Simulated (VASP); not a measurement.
Co: single point with PBEsol

Co:

```xyz
4
Lattice="2.5187 0.0000 0.0000 -1.2593 2.1812 0.0000 0.0000 0.0000 8.1617" Properties=species:S:1:pos:R:3 pbc="T T T"
Co    0.0000    0.0000    8.1617
Co    1.2593    2.1812    4.0809
Co    0.0000    1.4541    2.0404
Co    1.2593    0.7271    6.1213
```

| Quantity | Value |
| --- | --- |
| Program | VASP 6.6.1 |
| Task | single point |
| Functional | PBEsol |
| Potentials or basis | VASP PAW PBE potentials, release 64 (Co) |
| Cutoff | 520 eV |
| k mesh | 16 × 16 × 5 |
| Occupations | fermi-dirac, width 0.05 eV |
| Spin | collinear spin, ferromagnetic start |
| Starting moments | [1.653, 1.653, 1.672, 1.672] μB |

```
Pressure                                              : -15.9 GPa
Net moment                                            : 6.55 μB per cell
Site moments                                          : Co +1.65, +1.67 (each value once) μB
Valence electrons inside the program's atomic spheres : Co 8.21
```

Stress tensor (GPa, compression positive):
```
-15.91   0.00   0.00
  0.00 -15.91   0.00
  0.00   0.00 -16.02
```

Levels at points of the mesh, in eV from the Fermi level:
Spin up:
```
           k point  band 18  band 19  band 20  band 21  band 22  band 23  band 24  band 25
(0.00, 0.00, 0.00)    -1.51    -1.51    -1.20    -1.20    -0.83    -0.83    -0.21     5.96
(0.50, 0.00, 0.00)    -0.63    -0.61    -0.58     0.19     1.28     2.27     2.87     6.58
```
Spin down:
| k point | band 10 | band 11 | band 12 | band 13 | band 14 | band 15 | band 16 | band 17 | band 18 | band 19 |
| --- | --- | --- | --- | --- | --- | --- | --- | --- | --- | --- |
| (0.00, 0.00, 0.00) | -1.07 | -1.00 | -0.78 | -0.78 | -0.74 | -0.74 | -0.20 | 0.04 | 0.04 | 0.37 |
| (0.50, 0.00, 0.00) | -1.10 | -0.72 | -0.10 | -0.07 | 0.49 | 1.11 | 1.14 | 1.17 | 1.17 | 1.25 |

Run time: 2.1 min on 1 thread of Intel(R) Xeon(R) 6975P-C (Granite Rapids), on a shared host, peak memory 0.28 GiB.

Caveat: the cell stands under tension; the PAW data sets were made with another functional, which shifts forces and pressure a little.
